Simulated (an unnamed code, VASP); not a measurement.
This is a calculation of PbS for the unnamed code.

The input input.yaml:

```yaml
crystal:
  lattice:
    - [4.1167825667, 0.0, 0.0]
    - [-2.0583912833, 3.5652382846, 0.0]
    - [0.0, 0.0, 3.8132549298]
  atoms:
    - { symbol: Pb, position: [0.0, 0.0, 0.0] }
    - { symbol: S, position: [0.6666666667, 0.3333333333, 0.5] }
hamiltonian:
  xc: pbe0
  pseudopotentials: { kind: paw }
kpoints:
  mp_grid: { grid: [4, 4, 4] }
scf:
  occupations: { method: fermi_dirac, width: 0.05 }
output:
  forces: true
  stress: true
  eigenvalues: true
```

Potentials or basis: unnamed-code PAW.

Run with:

```console
$ dft run input.yaml --threads 2 --pin off --max-ram 5632MiB --backend cpu --events-out ev --progress --plain --runs-dir out
```

Problem. Set up the same calculation for VASP 6.6.1. Potentials there: VASP PAW PBE potentials, release 64 (Pb_d, S).

Solution. As run (the cutoff follows the program's own potentials):

The input POSCAR:

```
PbS
1.0
    4.1167825667      0.0000000000      0.0000000000
   -2.0583912833      3.5652382846      0.0000000000
    0.0000000000      0.0000000000      3.8132549298
Pb S
1 1
Direct
    0.0000000000      0.0000000000      0.0000000000
    0.6666666667      0.3333333333      0.5000000000
```

Contents of INCAR.step1:

```
SYSTEM = PbS
PREC = Accurate ; ENCUT = 520
EDIFF = 1E-5 ; ISMEAR = -1
SIGMA = 0.05 ; LREAL = .False.
LASPH = .True. ; NELM = 100
ALGO = Normal ; ISIF = 2
LWAVE = .True. ; GGA = PE
NBANDS = 17
```

INCAR.step2

```
SYSTEM = PbS
PREC = Accurate ; ENCUT = 520
EDIFF = 1E-7 ; ISMEAR = -1
SIGMA = 0.05 ; LREAL = .False.
LASPH = .True. ; NELM = 100
ALGO = Normal ; ISIF = 2
LWAVE = .False. ; LCHARG = .True.
GGA = PE ; LHFCALC = .True.
AEXX = 0.25 ; PRECFOCK = Normal
LELF = .True. ; LVHAR = .True.
ISTART = 1 ; NBANDS = 17
```

The input KPOINTS:

```
regular mesh
0
Gamma
  4 4 4
  0 0 0
```

Potentials or basis: VASP PAW PBE potentials, release 64 (Pb_d, S).

Launch:

```sh
$ cat potpaw_PBE.64/Pb_d/POTCAR potpaw_PBE.64/S/POTCAR > POTCAR
$ cp INCAR.step1 INCAR
$ mpirun -np 1 vasp_std > vasp.out
$ cp INCAR.step2 INCAR
$ mpirun -np 1 vasp_std > vasp.out
```

Both were run:

|  | VASP | unnamed code | unnamed code less VASP |
| --- | --- | --- | --- |
| gap on the k mesh at the Fermi level (eV) | 1.41 | 1.36 | -0.054 |
| least direct gap on the mesh (eV) | 2.04 | 1.97 | -0.065 |
| pressure (GPa) | -2.3 | -2.1 | +0.20 |
| traceless stress, the component that is largest in VASP (GPa) | -0.08 | -0.08 | 0.000 |

The k mesh is coarse, so the values compare programs but aren't converged. Neither program's run includes spin-orbit coupling.

Run times:

|  | unnamed code | VASP |
| --- | --- | --- |
| wall time | 61 s | not given |
| run on | 2 threads | 1 core |
| processor | Intel Xeon at 2.5 GHz (Skylake/Cascade Lake) | AMD EPYC 7R13 (Zen 3) |
| launch command | `dft run input.yaml --threads 2 --pin off --max-ram 5632MiB --backend cpu --events-out ev --progress --plain --runs-dir out` | `mpirun -np 1 vasp_std > vasp.out` |

Each run was timed once on a host shared with other jobs, which can slow it. A time includes anything else that the run computed. The unnamed code was a development build.
